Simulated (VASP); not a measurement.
Runs of VASP 6.6.1 on MgI2. The structure is that of space group P-3m1 (No. 164), or close to it. The cells are those of the table. 

```csv
level,potentials or basis,cell,gap on the mesh (eV),pressure (GPa),largest force (eV/Å)
r2SCAN,"VASP PAW PBE potentials, release 64 (I, Mg)","a = 4.167, b = 4.167, c = 6.926 Å, angles 90.0, 90.0, 120.0°, 3 atoms",(a),-0.6,0.40
LDA,"VASP PAW LDA potentials, release 64 (I, Mg)","a = 4.112, b = 4.112, c = 6.834 Å, angles 90.0, 90.0, 120.0°, 3 atoms",3.34,-1.6,0.30
LDA,"VASP PAW LDA potentials, release 64 (I, Mg)","a = 4.167, b = 4.167, c = 6.926 Å, angles 90.0, 90.0, 120.0°, 3 atoms",(c),(d),0.46
r2SCAN,"VASP PAW PBE potentials, release 64 (I, Mg)","a = 4.221, b = 4.221, c = 7.015 Å, angles 90.0, 90.0, 120.0°, 3 atoms",4.01,-1.6,0.54
r2SCAN,"VASP PAW PBE potentials, release 64 (I, Mg)","a = 4.055, b = 4.055, c = 6.740 Å, angles 90.0, 90.0, 120.0°, 3 atoms",4.13,2.3,0.03
r2SCAN,"VASP PAW PBE potentials, release 64 (I, Mg)","a = 4.194, b = 4.194, c = 6.971 Å, angles 90.0, 90.0, 120.0°, 3 atoms",4.04,-1.1,0.47
r2SCAN,"VASP PAW PBE potentials, release 64 (I, Mg)","a = 4.084, b = 4.084, c = 6.787 Å, angles 90.0, 90.0, 120.0°, 3 atoms",4.12,1.5,0.14
r2SCAN,"VASP PAW PBE potentials, release 64 (I, Mg)","a = 4.140, b = 4.140, c = 6.880 Å, angles 90.0, 90.0, 120.0°, 3 atoms",4.09,0.0,0.32
LDA,"VASP PAW LDA potentials, release 64 (I, Mg)","a = 4.084, b = 4.084, c = 6.787 Å, angles 90.0, 90.0, 120.0°, 3 atoms",3.36,-1.0,0.21
LDA,"VASP PAW LDA potentials, release 64 (I, Mg)","a = 4.221, b = 4.221, c = 7.015 Å, angles 90.0, 90.0, 120.0°, 3 atoms",3.15,(b),0.60
r2SCAN,"VASP PAW PBE potentials, release 64 (I, Mg)","a = 4.112, b = 4.112, c = 6.834 Å, angles 90.0, 90.0, 120.0°, 3 atoms",4.10,0.7,0.23
```

Alike in all rows: task single point; no spin polarisation; k mesh 8 × 8 × 4; cutoff (eV) 520; smearing fermi-dirac 0.05 eV.

Question: Estimate the missing entries.

Answer: (a) 4.07; (b) -3.4; (c) 3.29; (d) -2.6.

Caveats: spin-orbit coupling is left out, which moves the levels of the heavy elements; the PAW data sets were made with another functional, which shifts forces and pressure a little (at least some runs); the cell stands under tension (at least some runs).

A k mesh can miss the band edges, and the runs leave out spin-orbit coupling on I.

Wall times with 3 atoms in the input: LDA single point (4 runs), 35 to 43 s each; r2SCAN single point (7 runs), 3.3 to 4.3 min each. They ran on one MPI rank of Intel Xeon Platinum 8259CL (Skylake/Cascade Lake). Launch command: `mpirun -np 1 vasp_std > vasp.out`. This isn't a like-for-like benchmark. The hosts were shared with other jobs, which can slow a run.
